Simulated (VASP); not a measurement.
# Ti (Fm-3m) in VASP: relaxation of cell and atoms with PBEsol

Aim: the relaxation of cell and atoms of Ti with PBEsol.

Everything below comes from runs of VASP 6.6.1. Logs are shortened: lines on timing, memory, paths and dates and some standing lists are left out, and cuts for length are marked.

## (1) The cell of the first run

Symmetry: Fm-3m, No. 225, cubic system. The conventional cell has a = 4.060 Å, b = 4.060 Å, c = 4.060 Å, α = 90.00°, β = 90.00°, γ = 90.00°. Ti (site symmetry m-3m) has 12 Ti at 2.87 Å within 3.8 Å.

This isn't the form of Ti at room conditions, which is hcp.

## (2) Relaxation of cell and atoms, PBEsol

INCAR

```
SYSTEM = Ti
ALGO = Normal
EDIFF = 1E-7
EDIFFG = -0.005
ENCUT = 500
GGA = PS
GGA_COMPAT = .False.
IBRION = 2
ISIF = 3
ISMEAR = -1
LASPH = .True.
LCHARG = .False.
LREAL = .False.
LWAVE = .False.
NELM = 120
NELMIN = 4
NSW = 60
PREC = Accurate
SIGMA = 0.08
```

KPOINTS

```
k-points
0
Gamma
  17 17 17
  0 0 0
```

POSCAR

```
Ti
1.0
    0.0000000000      2.0300867896      2.0300867896
    2.0300867896      0.0000000000      2.0300867896
    2.0300867896      2.0300867896      0.0000000000
Ti
1
Direct
    0.0000000000      0.0000000000      0.0000000000
```

Potentials or basis: VASP PAW PBE potentials, release 64 (Ti_sv).

Run with:

```bash
$ cat potpaw_PBE.64/Ti_sv/POTCAR > POTCAR
$ mpirun -np 1 vasp_std > vasp.out
```

OUTCAR:

```text
SYSTEM = Ti
   EDIFF = 1E-7
   EDIFFG = -0.005
   ENCUT = 500
   GGA = PS
   IBRION = 2
   ISIF = 3
   ISMEAR = -1
   LASPH = .True.
   LREAL = .False.
   NELM = 120
   NELMIN = 4
   NSW = 60
   PREC = Accurate

 ion  position               nearest neighbor table
   1  0.000  0.000  0.000-

  LATTYP: Found a face centered cubic cell.
 ALAT       =     4.0601735792

  Lattice vectors:

 A1 = (   0.0000000000,   2.0300867896,   2.0300867896)
 A2 = (   2.0300867896,   0.0000000000,   2.0300867896)
 A3 = (   2.0300867896,   2.0300867896,   0.0000000000)

Analysis of symmetry for initial positions (statically):
=====================================================================
 Subroutine PRICEL returns:
 Original cell was already a primitive cell.

 Routine SETGRP: Setting up the symmetry group for a
 face centered cubic supercell.

 Subroutine GETGRP returns: Found 48 space group operations
 (whereof 48 operations were pure point group operations)
 out of a pool of 48 trial point group operations.

The static configuration has the point symmetry O_h .

Analysis of symmetry for dynamics (positions and initial velocities):
=====================================================================
 Subroutine PRICEL returns:
 Original cell was already a primitive cell.

 Routine SETGRP: Setting up the symmetry group for a
 face centered cubic supercell.

 Subroutine GETGRP returns: Found 48 space group operations
 (whereof 48 operations were pure point group operations)
 out of a pool of 48 trial point group operations.

The dynamic configuration has the point symmetry O_h .

 Subroutine INISYM returns: Found 48 space group operations
 (whereof 48 operations are pure point group operations),
 and found     1 'primitive' translations

----------------------------------------------------------------------------------------

                                     Primitive cell

  volume of cell :      16.7330

  direct lattice vectors                    reciprocal lattice vectors
     0.000000000  2.030086790  2.030086790    -0.246294889  0.246294889  0.246294889
     2.030086790  0.000000000  2.030086790     0.246294889 -0.246294889  0.246294889
     2.030086790  2.030086790  0.000000000     0.246294889  0.246294889 -0.246294889

  length of vectors
     2.870976271  2.870976271  2.870976271     0.426595261  0.426595261  0.426595261

  position of ions in fractional coordinates (direct lattice)
     0.000000000  0.000000000  0.000000000

  ion indices of the primitive-cell ions
   primitive index   ion index
                 1           1

----------------------------------------------------------------------------------------

 KPOINTS: k-points

Automatic generation of k-mesh.
 Grid dimensions read from file:
 generate k-points for:   17   17   17

 Generating k-lattice:

  Cartesian coordinates                     Fractional coordinates (reciprocal lattice)
    -0.014487935  0.014487935  0.014487935     0.058823529  0.000000000  0.000000000
     0.014487935 -0.014487935  0.014487935     0.000000000  0.058823529  0.000000000
     0.014487935  0.014487935 -0.014487935     0.000000000  0.000000000  0.058823529

  Length of vectors
     0.025093839  0.025093839  0.025093839

  Shift w.r.t. Gamma in fractional coordinates (k-lattice)
     0.000000000  0.000000000  0.000000000

 Subroutine IBZKPT returns following result:
 ===========================================

 Found    165 irreducible k-points:

 Following reciprocal coordinates:
            Coordinates               Weight
  0.000000  0.000000  0.000000      1.000000
  0.058824  0.000000  0.000000      8.000000
  0.117647  0.000000  0.000000      8.000000
  0.176471  0.000000  0.000000      8.000000
  0.235294  0.000000  0.000000      8.000000
  0.294118  0.000000  0.000000      8.000000
[... 16 lines left out ...]
 -0.176471  0.058824  0.000000     24.000000
 -0.117647  0.058824  0.000000     24.000000
 [... further k-points ...]
   k-points           NKPTS =    165   k-points in BZ     NKDIM =    165   number of bands    NBANDS=     10
   number of dos      NEDOS =    301   number of ions     NIONS =      1
   total plane-waves  NPLWV =  13824
   dimension x,y,z NGX =    24 NGY =   24 NGZ =   24
   dimension x,y,z NGXF=    48 NGYF=   48 NGZF=   48
   ions per type =               1
   NGX,Y,Z   is equivalent  to a cutoff of  13.90, 13.90, 13.90 a.u.
   NGXF,Y,Z  is equivalent  to a cutoff of  27.79, 27.79, 27.79 a.u.
 SYSTEM =  Ti
   PREC   = accura    normal or accurate (medium, high low for compatibility)
   ISTART =      0    job   : 0-new  1-cont  2-samecut
   ICHARG =      2    charge: 1-file 2-atom 10-const
   ISPIN  =      1    spin polarized calculation?
   LNONCOLLINEAR =      F non collinear calculations
   LSORBIT =      F    spin-orbit coupling
   LASPH  =      T    aspherical Exc in radial PAW
   ENCUT  =  500.0 eV  36.75 Ry    6.06 a.u.   5.23  5.23  5.23*2*pi/ulx,y,z
   NELM   =    120;   NELMIN=  4; NELMDL= -5     # of ELM steps
   EDIFF  = 0.1E-06   stopping-criterion for ELM
   LREAL  =      F    real-space projection
   EDIFFG = -.5E-02   stopping-criterion for IOM
   NSW    =     60    number of steps for IOM
   IBRION =      2    ionic relax: 0-MD 1-quasi-New 2-CG
   NFREE  =      1    steps in history (QN), initial steepest desc. (CG)
   ISIF   =      3    stress and relaxation
   ISYM   =      2    0-nonsym 1-usesym 2-fastsym
   POTIM  = 0.5000    time-step for ionic-motion
   TEBEG  =    0.0;   TEEND  =   0.0 temperature during run
   PSTRESS=    0.0 pullay stress
   NELECT =      12.0000    total number of electrons
   NUPDOWN=      -1.0000    fix difference up-down
   EMIN   =  10.00;   EMAX   =-10.00  energy-range for DOS
   EFERMI =   0.00;   METHOD = LEGACY
   ISMEAR =    -1;   SIGMA  =   0.08  broadening in eV -4-tet -1-fermi 0-gaus
   EFERMI_NEDOS =   21; number of points for ismear=-14 and -15
   IALGO  =     38    algorithm
   IMIX   =      4    mixing-type and parameters
     AMIX     =   0.40;   BMIX     =  1.00
     AMIX_MAG =   1.60;   BMIX_MAG =  1.00
  volume/ion in A,a.u.               =      16.73       112.92
  Fermi-wavevector in a.u.,A,eV,Ry     =   1.465359  2.769127 29.215469  2.147276
  Thomas-Fermi vector in A             =   2.581225
   LORBIT       =      0    0 simple, 1 ext, 2 COOP (PROOUT), +10 PAW based schemes
   GGA     = PS    functional components
   LHFCALC =     F    Hartree Fock is set to
   AEXX    =    0.0000 exact exchange contribution
   IVDW    =     0    specifies the selected vdW correction
   LEPSILON=     F    determine dielectric tensor
   LRPA    =     F    only Hartree local field effects (RPA)
 conjugate gradient relaxation of ions
 non-spin polarized calculation
  energy-cutoff  :      500.00
  volume of cell :       16.73
 maximum number of plane-waves:       444
 NGX is ok and might be reduce to    24

--------------------------------------- Ionic step        1  -------------------------------------------

 number of electron      12.0000002 magnetization

 Free energy of the ion-electron system (eV)
  ---------------------------------------------------
  ext. energy  EPLUGINS =         0.00000000
  ---------------------------------------------------
  free energy    TOTEN  =        -8.30069352 eV

  energy without entropy =       -8.26577908  energy(sigma->0) =       -8.28323630

------------------------ aborting loop because EDIFF is reached ----------------------------------------

  FORCE on cell =-STRESS in cart. coord.  units (eV):
  Direction    XX          YY          ZZ          XY          YZ          ZX
  --------------------------------------------------------------------------------------
  -------------------------------------------------------------------------------------
  Total       -0.0550209     -0.0550209     -0.0550209      0.0000000      0.0000000      0.0000000
  in kB       -5.2682295     -5.2682295     -5.2682295      0.0000000      0.0000000      0.0000000
  external PRESSURE =      -5.2682295 kB  Pullay stress =       0.0000000 kB
[... 55 lines left out ...]
  energy  without entropy=       -8.2661841743  energy(sigma->0) =       -8.28347058

--------------------------------------- Ionic step        3  -------------------------------------------

 number of electron      12.0000001 magnetization

 Free energy of the ion-electron system (eV)
  ---------------------------------------------------
  ext. energy  EPLUGINS =         0.00000000
  ---------------------------------------------------
  free energy    TOTEN  =        -8.30082242 eV

  energy without entropy =       -8.26610734  energy(sigma->0) =       -8.28346488

 E-fermi :   8.5483     XC(G=0): -11.8376

 val. band max:        8.5453136178   @ k =   0.4706   0.1176   0.0588
 cond. band min:       8.5494683994   @ k =  -0.2353   0.0588   0.0000
 fundamental gap:      0.0041547816
 Fermi energy:         8.5482743382

 k-point     1 :       0.0000    0.0000    0.0000
  band No.  band energies     occupation
      1     -47.8610      2.00000
      2     -23.7625      2.00000
      3     -23.7625      2.00000
      4     -23.7625      2.00000
      5       2.3491      2.00000
      6       9.4476      0.00003
      7       9.4476      0.00003
      8       9.4476      0.00003
      9      11.1678      0.00000
     10      11.1678      0.00000
[... 287 lines left out ...]
 k-point    24 :      -0.1176    0.0588    0.0000
  band No.  band energies     occupation
      1     -47.8315      2.00000
      2     -23.9146      2.00000
      3     -23.8007      2.00000
      4     -23.7747      2.00000
      5       3.0645      2.00000
      6       9.0236      0.00524
      7       9.6755      0.00000
      8       9.6877      0.00000
      9      10.8854      0.00000
     10      11.2057      0.00000

 [... further k-points ...]

------------------------ aborting loop because EDIFF is reached ----------------------------------------

  FORCE on cell =-STRESS in cart. coord.  units (eV):
  Direction    XX          YY          ZZ          XY          YZ          ZX
  --------------------------------------------------------------------------------------
  -------------------------------------------------------------------------------------
  Total        0.0000291      0.0000291      0.0000291      0.0000000      0.0000000     -0.0000000
  in kB        0.0028007      0.0028007      0.0028007      0.0000000      0.0000000     -0.0000000
  external PRESSURE =       0.0028007 kB  Pullay stress =       0.0000000 kB
[... 16 lines left out ...]
  FREE ENERGIE OF THE ION-ELECTRON SYSTEM (eV)
  ---------------------------------------------------
  free  energy   TOTEN  =        -8.3008224242 eV

  energy  without entropy=       -8.2661073371  energy(sigma->0) =       -8.28346488

 reached required accuracy - stopping structural energy minimisation
```

It took 37 s on 1 thread of Intel Xeon 8481C, shared host; peak memory 0.16 GiB.

What came out:

```yaml
Free_energy: -8.3008 eV
Relaxed_volume: 16.66 Å³/atom
Relaxed_cell: a = 2.867 Å, b = 2.867 Å, c = 2.867 Å, α = 60.00°, β = 60.00°, γ = 60.00°
Space_group_after_relaxing_to_0.1_Å: Fm-3m (No. 225)
Energy_gained_by_relaxing: 0.1 meV/atom
Ionic_steps: 3
Pressure_after_relaxing: 0.0 GPa
Band_gap_on_the_k_mesh: zero (bands 6 and 7 overlap by 1.39 eV)
```

The path:
| step | energy change (eV) | largest force (eV/Å) | pressure (GPa) | volume (Å³) |
| --- | --- | --- | --- | --- |
| 1 | 0.0000 | 0.0000 | -0.53 | 16.73 |
| 2 | -0.0001 | 0.0000 | 0.37 | 16.60 |
| 3 | -0.0001 | 0.0000 | 0.00 | 16.66 |

Final structure:
```
Ti
1.0
     0.00000    2.02694    2.02694
     2.02694    0.00000    2.02694
     2.02694    2.02694    0.00000
Ti
1
Direct
  0.00000 0.00000 0.00000
```

Levels at points of the mesh, in eV from the Fermi level:
```csv
k point,band 2,band 3,band 4,band 5,band 6,band 7,band 8,band 9,band 10
"(0.00, 0.00, 0.00)",-32.31,-32.31,-32.31,-6.20,0.90,0.90,0.90,2.62,2.62
```

Caveat: the PAW data sets were made with another functional, which shifts forces and pressure a little.
